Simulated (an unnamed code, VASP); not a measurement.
# PdSeO in VASP and in the unnamed code

```
Pd O Se
1.0
     3.37910    0.00000    0.00000
    -1.68955    2.92639    0.00000
     0.00000    0.00000   29.35268
Pd O Se
1 1 1
Cartesian
  0.0000 0.0000 9.1476
  0.0000 1.9509 10.0804
  1.6896 0.9755 7.7720
```

Alike in both runs: task single point; functional r2SCAN; k mesh 12 × 12 × 1; no spin polarisation.

|  | VASP | unnamed code |
| --- | --- | --- |
| version | VASP 6.6.1 | unnamed code |
| potentials or method | VASP PAW PBE potentials, release 64 (Pd, O, Se) | plane waves, PAW |
| plane-wave cutoff (eV) | 520 | 500 |
| occupations | gaussian, width 0.01 eV | fixed |
| valence electrons in the cell | 22 | 40 |

VASP gave:

* gap on the k mesh at the Fermi level (eV): 0.52
* rms of the force components (eV/Å): 0.014

**Question.** Estimate the unnamed code's values.

**Answer.** gap on the k mesh at the Fermi level (eV): 0.53; rms of the force components (eV/Å): 0.001.

VASP's potentials were made for PBE, not for r2SCAN. Atom by atom the forces differ by 0.014 eV/Å (rms over components). VASP's potentials hold 22 valence electrons a cell and the unnamed code's 40, so a difference there can come from the potentials and not from the codes.

Run times:

- unnamed code: 13 s of wall time on 4 threads of an Arm Neoverse V2, started by `dft run input.yaml --threads 4 --pin off --max-ram 5529MiB --backend cpu --events-out ev --progress --plain --runs-dir out`.

Each run was timed once on a host shared with other jobs, which can slow it. A time includes anything else that the run computed. The unnamed code was a development build.
